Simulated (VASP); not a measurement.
# BaTiO3 (Amm2) in VASP: a series of runs, part 2 of 2

VASP 6.6.1. The steps go on from the part before.

**6. Single point, PBE**

File INCAR:

```
  PREC = Accurate
  ENCUT = 520
  EDIFF = 1E-6
  ISMEAR = 0
  SIGMA = 0.02
  LREAL = False
  LASPH = True
  NELM = 80
  ALGO = Normal
  ISIF = 2
  LWAVE = False
  LCHARG = False
  GGA = PE
  NBANDS = 28
```

File KPOINTS:

```
regular mesh
0
Gamma
  10 10 10
```

File POSCAR:

```
BaTiO3
1.0
    3.9841000000      0.0000000000      0.0000000000
    0.0000000000      2.8370500000      2.8458000000
    0.0000000000     -2.8370500000      2.8458000000
Ba Ti O
1 1 3
Direct
    0.0000000000      0.0000000000      0.0000000000
    0.5000000000      0.5079000000      0.5079000000
    0.0000000000      0.4921000000      0.4921000000
    0.5000000000      0.5025100000      0.9937100000
    0.5000000000      0.9937100000      0.5025100000
```

Potentials or basis: VASP PAW PBE potentials, release 64 (Ba_sv, Ti_sv, O).

Run with:

```
$ cat potpaw_PBE.64/Ba_sv/POTCAR potpaw_PBE.64/Ti_sv/POTCAR potpaw_PBE.64/O/POTCAR > POTCAR
$ mpirun -np 1 vasp_std > vasp.out
```

OUTCAR:

```text
PREC = Accurate
   ENCUT = 520
   EDIFF = 1E-6
   ISMEAR = 0
   LREAL = False
   LASPH = True
   NELM = 80
   ISIF = 2
   GGA = PE

 ion  position               nearest neighbor table
   1  0.000  0.000  0.000-   3 2.80   4 2.82   5 2.82   4 2.82   5 2.82   4 2.84   5 2.84   5 2.84
                             4 2.84   3 2.84   3 2.84   3 2.89   2 3.44   2 3.44   2 3.47   2 3.47
   2  0.500  0.508  0.508-   4 1.95   5 1.95   3 1.99   3 1.99   5 2.07   4 2.07   1 3.44   1 3.44
                             1 3.47   1 3.47   1 3.47   1 3.47   1 3.51   1 3.51
   3  0.000  0.492  0.492-   2 1.99   2 1.99   1 2.80   1 2.84   1 2.84   1 2.89
   4  0.500  0.503  0.994-   2 1.95   2 2.07   1 2.82   1 2.82   1 2.84   1 2.84
   5  0.500  0.994  0.503-   2 1.95   2 2.07   1 2.82   1 2.82   1 2.84   1 2.84

  LATTYP: Found a base centered orthorhombic cell.
 ALAT       =     5.6741000000
 B/A-ratio  =     1.0030841896
 C/A-ratio  =     0.7021554079

  Lattice vectors:

 A1 = (   0.0000000000,   2.8370500000,  -2.8458000000)
 A2 = (   0.0000000000,   2.8370500000,   2.8458000000)
 A3 = (   3.9841000000,   0.0000000000,   0.0000000000)

Analysis of symmetry for initial positions (statically):
=====================================================================
 Subroutine PRICEL returns:
 Original cell was already a primitive cell.

 Routine SETGRP: Setting up the symmetry group for a
 base centered orthorhombic supercell.

 Subroutine GETGRP returns: Found  4 space group operations
 (whereof  4 operations were pure point group operations)
 out of a pool of  8 trial point group operations.

The static configuration has the point symmetry C_2v.

Analysis of symmetry for dynamics (positions and initial velocities):
=====================================================================
 Subroutine PRICEL returns:
 Original cell was already a primitive cell.

 Routine SETGRP: Setting up the symmetry group for a
 base centered orthorhombic supercell.

 Subroutine GETGRP returns: Found  4 space group operations
 (whereof  4 operations were pure point group operations)
 out of a pool of  8 trial point group operations.

The dynamic configuration has the point symmetry C_2v.

 Subroutine INISYM returns: Found  4 space group operations
 (whereof  4 operations are pure point group operations),
 and found     1 'primitive' translations

----------------------------------------------------------------------------------------

                                     Primitive cell

  volume of cell :      64.3327

  direct lattice vectors                    reciprocal lattice vectors
     3.984100000  0.000000000  0.000000000     0.250997716  0.000000000  0.000000000
     0.000000000  2.837050000  2.845800000     0.000000000  0.176239404  0.175697519
     0.000000000 -2.837050000  2.845800000     0.000000000 -0.176239404  0.175697519

  length of vectors
     3.984100000  4.018386535  4.018386535     0.250997716  0.248857280  0.248857280

  position of ions in fractional coordinates (direct lattice)
     0.000000000  0.000000000  0.000000000
     0.500000000  0.507900000  0.507900000
     0.000000000  0.492100000  0.492100000
     0.500000000  0.502510000  0.993710000
     0.500000000  0.993710000  0.502510000

  ion indices of the primitive-cell ions
   primitive index   ion index
                 1           1
                 2           2
                 3           3
                 4           4
                 5           5

----------------------------------------------------------------------------------------

 KPOINTS: regular mesh

Automatic generation of k-mesh.
 Grid dimensions read from file:
 generate k-points for:   10   10   10

 Generating k-lattice:

  Cartesian coordinates                     Fractional coordinates (reciprocal lattice)
     0.025099772  0.000000000  0.000000000     0.100000000  0.000000000  0.000000000
     0.000000000  0.017623940  0.017569752     0.000000000  0.100000000 -0.000000000
     0.000000000 -0.017623940  0.017569752     0.000000000 -0.000000000  0.100000000

  Length of vectors
     0.025099772  0.024885728  0.024885728

  Shift w.r.t. Gamma in fractional coordinates (k-lattice)
     0.000000000  0.000000000  0.000000000

 Subroutine IBZKPT returns following result:
 ===========================================

 Found    186 irreducible k-points:

 Following reciprocal coordinates:
            Coordinates               Weight
  0.000000  0.000000  0.000000      1.000000
  0.100000  0.000000  0.000000      2.000000
  0.200000  0.000000  0.000000      2.000000
  0.300000  0.000000  0.000000      2.000000
  0.400000  0.000000  0.000000      2.000000
  0.500000  0.000000  0.000000      1.000000
[... 16 lines left out ...]
  0.400000  0.300000  0.000000      8.000000
  0.500000  0.300000  0.000000      4.000000
 [... further k-points ...]
   k-points           NKPTS =    186   k-points in BZ     NKDIM =    186   number of bands    NBANDS=     28
   number of dos      NEDOS =    301   number of ions     NIONS =      5
   total plane-waves  NPLWV =  27000
   dimension x,y,z NGX =    30 NGY =   30 NGZ =   30
   dimension x,y,z NGXF=    60 NGYF=   60 NGZF=   60
   ions per type =               1   1   3
   NGX,Y,Z   is equivalent  to a cutoff of  12.52, 12.41, 12.41 a.u.
   NGXF,Y,Z  is equivalent  to a cutoff of  25.04, 24.82, 24.82 a.u.
 SYSTEM =  unknown system
   PREC   = accura    normal or accurate (medium, high low for compatibility)
   ISTART =      0    job   : 0-new  1-cont  2-samecut
   ICHARG =      2    charge: 1-file 2-atom 10-const
   ISPIN  =      1    spin polarized calculation?
   LNONCOLLINEAR =      F non collinear calculations
   LSORBIT =      F    spin-orbit coupling
   LASPH  =      T    aspherical Exc in radial PAW
   ENCUT  =  520.0 eV  38.22 Ry    6.18 a.u.   7.41  7.47  7.47*2*pi/ulx,y,z
   NELM   =     80;   NELMIN=  2; NELMDL= -5     # of ELM steps
   EDIFF  = 0.1E-05   stopping-criterion for ELM
   LREAL  =      F    real-space projection
[... 7 lines left out ...]
   TEBEG  =    0.0;   TEEND  =   0.0 temperature during run
   PSTRESS=    0.0 pullay stress
   NELECT =      40.0000    total number of electrons
   NUPDOWN=      -1.0000    fix difference up-down
   EMIN   =  10.00;   EMAX   =-10.00  energy-range for DOS
   EFERMI =   0.00;   METHOD = LEGACY
   ISMEAR =     0;   SIGMA  =   0.02  broadening in eV -4-tet -1-fermi 0-gaus
   EFERMI_NEDOS =   21; number of points for ismear=-14 and -15
   IALGO  =     38    algorithm
   IMIX   =      4    mixing-type and parameters
     AMIX     =   0.40;   BMIX     =  1.00
     AMIX_MAG =   1.60;   BMIX_MAG =  1.00
  volume/ion in A,a.u.               =      12.87        86.83
  Fermi-wavevector in a.u.,A,eV,Ry     =   1.397283  2.640482 26.564002  1.952399
  Thomas-Fermi vector in A             =   2.520554
   LORBIT       =      0    0 simple, 1 ext, 2 COOP (PROOUT), +10 PAW based schemes
   GGA     = PE    functional components
   LHFCALC =     F    Hartree Fock is set to
   AEXX    =    0.0000 exact exchange contribution
   IVDW    =     0    specifies the selected vdW correction
   LEPSILON=     F    determine dielectric tensor
   LRPA    =     F    only Hartree local field effects (RPA)
 non-spin polarized calculation
 Gauss-broadening in eV      SIGMA  =   0.02
  energy-cutoff  :      520.00
  volume of cell :       64.33
 maximum number of plane-waves:      1763
 NGX is ok and might be reduce to    30

 number of electron      39.9999994 magnetization

 Free energy of the ion-electron system (eV)
  ---------------------------------------------------
  ext. energy  EPLUGINS =         0.00000000
  ---------------------------------------------------
  free energy    TOTEN  =       -39.97447052 eV

  energy without entropy =      -39.97447052  energy(sigma->0) =      -39.97447052

 E-fermi :   3.9064     XC(G=0): -11.2403

 val. band max:        3.8101045049   @ k =   0.5000   0.5000   0.5000
 cond. band min:       5.6014194490   @ k =   0.0000   0.0000   0.0000
 fundamental gap:      1.7913149441
 Fermi energy:         3.9063556322

 k-point     1 :       0.0000    0.0000    0.0000
  band No.  band energies     occupation
      1     -52.8039      2.00000
      2     -29.0214      2.00000
      3     -29.0194      2.00000
      4     -29.0150      2.00000
      5     -21.0184      2.00000
      6     -13.0776      2.00000
[... 20 lines left out ...]
     27       8.8989      0.00000
[... 691 lines left out ...]
      6     -12.9414      2.00000
[... 20 lines left out ...]
     27      12.1376      0.00000
     28      12.9897      0.00000

 [... further k-points ...]
[... 5 lines left out ...]
  --------------------------------------------------------------------------------------
  -------------------------------------------------------------------------------------
  Total        1.7662043      1.4873065      1.1989807      0.0000000      0.0000000      0.0000000
  in kB       43.9865534     37.0407234     29.8600943      0.0000000      0.0000000      0.0000000
  external PRESSURE =      36.9624571 kB  Pullay stress =       0.0000000 kB

 VOLUME and BASIS-vectors are now :
 -----------------------------------------------------------------------------
  energy-cutoff  :      520.00
  volume of cell :       64.33
      direct lattice vectors                 reciprocal lattice vectors
     3.984100000  0.000000000  0.000000000     0.250997716  0.000000000  0.000000000
     0.000000000  2.837050000  2.845800000     0.000000000  0.176239404  0.175697519
     0.000000000 -2.837050000  2.845800000     0.000000000 -0.176239404  0.175697519

 POSITION                                       TOTAL-FORCE (eV/Angst)
 -----------------------------------------------------------------------------------
      0.00000      0.00000      0.00000         0.000000      0.000000      0.086869
      1.99205      0.00000      2.89076         0.000000      0.000000      0.177652
      0.00000      0.00000      2.80084         0.000000      0.000000      0.097581
      1.99205     -1.39356      4.25794         0.000000     -0.003098     -0.181051
      1.99205      1.39356      4.25794         0.000000      0.003098     -0.181051
 -----------------------------------------------------------------------------------
    total drift:                                0.000000     -0.000000      0.000291

  FREE ENERGIE OF THE ION-ELECTRON SYSTEM (eV)
  ---------------------------------------------------
  free  energy   TOTEN  =       -39.9744705194 eV

  energy  without entropy=      -39.9744705194  energy(sigma->0) =      -39.97447052
```

stdout:

```text
POSCAR found type information on POSCAR BaTiO
 POSCAR found :  3 types and       5 ions
 scaLAPACK will be used
 LDA part: xc-table for (Slater+PW92), standard interpolation
 POSCAR, INCAR and KPOINTS ok, starting setup
 FFT: planning ... GRIDC
 FFT: planning ... GRID_SOFT
 FFT: planning ... GRID
 WAVECAR not read
 entering main loop
```

Run time: 2.7 min. Hardware: 1 thread of Intel Xeon 6975P-C (Granite Rapids), shared host; peak memory 0.42 GiB.

Results:

| Property | Result |
| --- | --- |
| Free energy | -39.9745 eV |
| Pressure | 3.7 GPa |
| Largest force | 0.181 eV/Å |
| Band gap on the k mesh | 1.79 eV (least direct gap 1.97 eV) |

Forces on the atoms (eV/Å):
```
Ba   0.000  0.000  0.087
Ti   0.000  0.000  0.178
O    0.000  0.000  0.098
O    0.000 -0.003 -0.181
O    0.000  0.003 -0.181
```

Caveat: the cell stands under pressure; spin-orbit coupling is left out, which moves the levels of the heavy elements. PBE gaps usually lie below the measured ones, often by a third to a half.

**7. The runs side by side**

```csv
k mesh,gap on the mesh (eV),pressure (GPa),largest force (eV/Å)
4 × 4 × 4,1.78,3.7,0.26
6 × 6 × 6,1.79,3.7,0.18
8 × 8 × 8,1.79,3.7,0.18
10 × 10 × 10,1.79,3.7,0.18
```

Alike in all rows: task single point; level PBE; potentials or basis VASP PAW PBE potentials, release 64 (Ba_sv, Ti_sv, O); no spin polarisation; cell as given; cutoff (eV) 520; smearing gaussian 0.02 eV.

Caveats: the cell stands under pressure; spin-orbit coupling is left out, which moves the levels of the heavy elements.

Absolute energies hang on the potentials; compare differences alone.
